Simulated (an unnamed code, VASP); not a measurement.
# One calculation of Sb, two programs

The input INCAR:

```
SYSTEM = Sb
  PREC = Accurate
  ENCUT = 400
  EDIFF = 1E-8
  ISMEAR = -1
  SIGMA = 0.05
  LREAL = .False.
  LASPH = .True.
  NELM = 120
  ALGO = Normal
  ISIF = 2
  LWAVE = .False.
  LCHARG = .False.
  GGA = PS
  LEFG = .True.
  NBANDS = 8
  GGA_COMPAT = .False.
```

KPOINTS

```
regular mesh
0
Gamma
  19 19 19
  0 0 0
```

Contents of POSCAR:

```
Sb
1.0
   -1.5050000000      1.5050000000      2.4056000000
    1.5050000000     -1.5050000000      2.4056000000
    1.5050000000      1.5050000000     -2.4056000000
Sb
1
Direct
    0.0000000000      0.0000000000      0.0000000000
```

Input for the unnamed code:

```yaml
crystal:
  lattice:
    - [-1.505, 1.505, 2.4056]
    - [1.505, -1.505, 2.4056]
    - [1.505, 1.505, -2.4056]
  atoms:
    - { symbol: Sb, position: [0.0, 0.0, 0.0] }
kpoints:
  mp_grid: { grid: [19, 19, 19] }
scf:
  occupations: { method: fermi_dirac, width: 0.05 }
hamiltonian:
  xc: pbesol
  pseudopotentials: { kind: paw }
output:
  forces: true
  stress: true
  eigenvalues: true
  efg: { contact_densities: true }
```

Change from the starting cell: zz strain of -3 %, PAW files.

Alike in both runs: task electric field gradients; functional PBEsol; k mesh 19 × 19 × 19; occupations fermi-dirac, width 0.05 eV; no spin polarisation.

|  | VASP | unnamed code |
| --- | --- | --- |
| version | VASP 6.6.1 | unnamed code |
| potentials or method | VASP PAW PBE potentials, release 64 (Sb) | PAW with the unnamed code's default frozen-core files, scalar-relativistic |
| plane-wave cutoff (eV) | 400 | 420 |
| valence electrons in the cell | 5 | 15 |

VASP gave:

| Quantity | Value |
| --- | --- |
| pressure (GPa) | 19.3 |
| traceless stress, the component that is largest in VASP (GPa) | -0.18 |
| size of Vzz on the site where it differs most (V/Å²) | 26.1 |

Task: What did the unnamed code give for the same quantities?

Result: Pressure (GPa): 19.1; traceless stress, the component that is largest in VASP (GPa): -0.08; size of Vzz on the site where it differs most (V/Å²): 25.9.

VASP's potentials were made for PBE, not for PBEsol. VASP's potentials hold 5 valence electrons a cell and the unnamed code's 15, so a difference there can come from the potentials and not from the codes.

Spin-orbit coupling is off throughout.

How long it took:

|  | unnamed code | VASP |
| --- | --- | --- |
| wall time | 8.6 s | not given |
| run on | 1 thread | 1 core |
| processor | Arm Neoverse V2 | Intel Xeon 8259CL |
| launch command | `dft run input.yaml --threads 1 --pin off --max-ram 3072MiB --backend cpu --events-out ev --progress --plain --runs-dir out` | `mpirun -np 1 vasp_std > vasp.out` |

Each time is that of a single run on a shared host, so it is rough. A run may also have computed things that aren't shown. The unnamed code was a development build. These times show the scale of the cost.
